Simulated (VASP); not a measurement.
Set up this calculation in VASP 6.6.1, as the native input.

| Quantity | Value |
| --- | --- |
| Task | single point |
| Functional | PBE |
| Potentials or basis | VASP PAW PBE potentials, release 64 (In_d, Si, S) |
| Cutoff | 500 eV |
| k mesh | 3 × 3 × 4 |
| Occupations | gaussian, width 0.15 eV |
| Spin | no spin polarisation |
| Dipole correction | no |
| Further INCAR settings | ALGO = Normal; EDIFF = 1e-06; NBANDS = 26 |

The structure of In2SiS lies in POSCAR:

```
In2SiS
1.0
    5.1942663557      0.0000000000      0.0000000000
    0.0000000000      5.1942663557      0.0000000000
    0.0000000000      0.0000000000      3.5600430938
In Si S
2 1 1
Direct
    0.5000000000      0.0000000000      0.0000000000
    0.0000000000      0.5000000000      0.0000000000
    0.0000000000      0.0000000000      0.0000000000
    0.5000000000      0.5000000000      0.5000000000
```

The cell was generated, and may not be a known phase.

These files were run (other wordings do the same):

INCAR

```
SYSTEM = In2SiS
PREC = Accurate
ENCUT = 500
EDIFF = 1E-6
ISMEAR = 0
SIGMA = 0.15
LREAL = .False.
LASPH = .True.
NELM = 120
ALGO = Normal
ISIF = 2
LWAVE = .False.
LCHARG = .True.
GGA = PE
LELF = .True.
LVHAR = .True.
NBANDS = 26
GGA_COMPAT = .False.
```

KPOINTS

```
regular mesh
0
Gamma
  3 3 4
  0 0 0
```

Potentials or basis: VASP PAW PBE potentials, release 64 (In_d, Si, S).

The run is started by

```bash
$ cat potpaw_PBE.64/In_d/POTCAR potpaw_PBE.64/Si/POTCAR potpaw_PBE.64/S/POTCAR > POTCAR
$ mpirun -np 1 vasp_std > vasp.out
```

Results of the run:

| Item | Value |
| --- | --- |
| Pressure | 0.1 GPa |
| Band gap on the k mesh | zero (bands 18 and 19 overlap by 2.76 eV) |

Caveat: the k points lie up to 0.44 Å⁻¹ apart, too coarse for converged energies and pressures of a metal; spin-orbit coupling is left out, which moves the levels of the heavy elements.

Wall time 20 s on 1 thread of Intel Xeon 8259CL, with other jobs on the host, peak memory 0.2 GiB.
